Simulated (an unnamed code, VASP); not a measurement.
**Two plane-wave programs on ScAsS**

The input INCAR:

```
SYSTEM = ScAsS
PREC = Accurate
ENCUT = 500
EDIFF = 1E-7
ISMEAR = 0
SIGMA = 0.1
LREAL = .FALSE.
LASPH = .TRUE.
NELM = 120
ALGO = Normal
ISIF = 3
LWAVE = .FALSE.
LCHARG = .FALSE.
GGA = PE
IBRION = 2
NSW = 100
EDIFFG = -0.01
GGA_COMPAT = .FALSE.
NELMIN = 4
```

Contents of KPOINTS:

```
Automatic mesh
0
G
  18 18 8
  0 0 0
```

Contents of POSCAR:

```
ScAsS
1.0
    3.4719054933      0.0000000000      0.0000000000
   -1.7359527467      3.0067583568      0.0000000000
    0.0000000000      0.0000000000      6.8408196935
Sc As S
1 1 1
Direct
    0.0000000000      0.0000000000      0.0416078454
    0.6666666667      0.3333333333      0.7154933224
    0.3333333333      0.6666666667      0.2428988322
```

Input for the unnamed code:

```yaml
crystal:
  lattice:
    - [3.4719054933, 0.0, 0.0]
    - [-1.7359527467, 3.0067583568, 0.0]
    - [0.0, 0.0, 6.8408196935]
  atoms:
    - { symbol: Sc, position: [0.0, 0.0, 0.0416078454] }
    - { symbol: As, position: [0.6666666667, 0.3333333333, 0.7154933224] }
    - { symbol: S, position: [0.3333333333, 0.6666666667, 0.2428988322] }
basis:
  ecutwfc: 420
kpoints:
  mp_grid: { grid: [18, 18, 8] }
hamiltonian:
  xc: pbe
scf:
  occupations: { method: gaussian, width: 0.1 }
output:
  forces: true
  stress: true
  eigenvalues: true
relax:
  adjacent_minimum: "off"
  f_tol: 0.01
  max_steps: 80
  cell: { stress_tol: 0.05 }
```

Change from the starting cell: species swapped into the TaSeS type (P3m1, No. 156).

Alike in both runs: task relaxation of cell and atoms; functional PBE; k mesh 18 × 18 × 8; occupations gaussian, width 0.1 eV; no spin polarisation.

|  | VASP | unnamed code |
| --- | --- | --- |
| version | VASP 6.6.1 | unnamed code |
| potentials or method | VASP PAW PBE potentials, release 64 (Sc_sv, As, S) | scalar-relativistic, plane waves, PAW |
| plane-wave cutoff (eV) | 500 | 420 |
| valence electrons in the cell | 22 | 32 |

The unnamed code gave:

```
gap on the k mesh at the Fermi level, each at its own relaxed structure (eV)  : none
relaxed volume (Å³/atom)                                                      : 23.80
relaxed length of the cell vector where the two differ most in proportion (Å) : 6.841
```

Q: Which values does VASP return?

A: gap on the k mesh at the Fermi level, each at its own relaxed structure (eV): none; relaxed volume (Å³/atom): 23.85; relaxed length of the cell vector where the two differ most in proportion (Å): 6.846.

A gap of «none» marks a metal or a gap that the smearing closes. VASP's potentials hold 22 valence electrons a cell and the unnamed code's 32, so a difference there can come from the potentials and not from the codes.

How long it took:

|  | unnamed code | VASP |
| --- | --- | --- |
| wall time | 152 s | not given |
| run on | 1 thread | 1 core |
| processor | Intel Xeon at 2.5 GHz (Skylake/Cascade Lake) | Intel Xeon 8259CL |
| launch command | `dft run input.yaml --threads 1 --pin off --max-ram 2560MiB --backend cpu --events-out ev --progress --plain --runs-dir out` | `mpirun -np 1 vasp_std > vasp.out` |

Each run was timed once on a host shared with other jobs, which can slow it. The unnamed code's time covers its whole relaxation, of 2 steps. The unnamed code was a development build.
